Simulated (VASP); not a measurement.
The system is KPrI4.

```
CELL_PARAMETERS angstrom
0.00000 5.18617 5.18617
5.18617 0.00000 5.18617
5.18617 5.18617 0.00000
ATOMIC_POSITIONS crystal
K 0.00000 0.00000 0.00000
Pr 0.75000 0.75000 0.75000
I 0.87514 0.37495 0.37495
I 0.37495 0.37495 0.37495
I 0.37495 0.87514 0.37495
I 0.37495 0.37495 0.87514
```

The cell was generated, and may not be a known phase.

| Item | Value |
| --- | --- |
| Program | VASP 6.6.1 |
| Task | relaxation of cell and atoms |
| Functional | PBE |
| Potentials or basis | VASP PAW PBE potentials, release 64 (K_sv, Pr_3, I), 4f in core |
| Cutoff | 500 eV |
| k mesh | 2 × 2 × 2 |
| Occupations | gaussian, width 0.15 eV |
| Spin | no spin polarisation |

At the start: pressure -1.2 GPa; volume 46.50 Å³/atom.

Problem. Where does the relaxation end?

Solution. Over 3 steps the energy falls by 16.2 meV/atom and the volume is 42.72 Å³/atom (-8.1 %); space group F-43m (No. 216, to 0.1 Å) before and after.

The path:
| step | energy change (eV) | largest force (eV/Å) | pressure (GPa) | volume (Å³) |
| --- | --- | --- | --- | --- |
| 1 | 0.0000 | 0.0641 | -1.23 | 278.98 |
| 2 | -0.0806 | 0.0398 | -0.55 | 264.85 |
| 3 | -0.0971 | 0.0204 | -0.04 | 256.34 |

Final structure:
```xyz
6
Lattice="0.0000 5.0419 5.0419 5.0419 0.0000 5.0419 5.0419 5.0419 0.0000" Properties=species:S:1:pos:R:3 pbc="T T T"
K     0.0000    0.0000    0.0000
Pr    7.5629    7.5629    7.5629
I     3.7838    6.3001    6.3001
I     3.7838    3.7838    3.7838
I     6.3001    3.7838    6.3001
I     6.3001    6.3001    3.7838
```

Caveat: the k points lie up to 0.54 Å⁻¹ apart in the final cell; the run has no spin polarisation.

The PBE cell relaxation behind this (6 atoms in its input) needed 87 s of wall time on one MPI rank of Intel Xeon 6975P-C (Granite Rapids). Launch command: `mpirun -np 1 vasp_std > vasp.out`. The host was shared, so the time is rough.
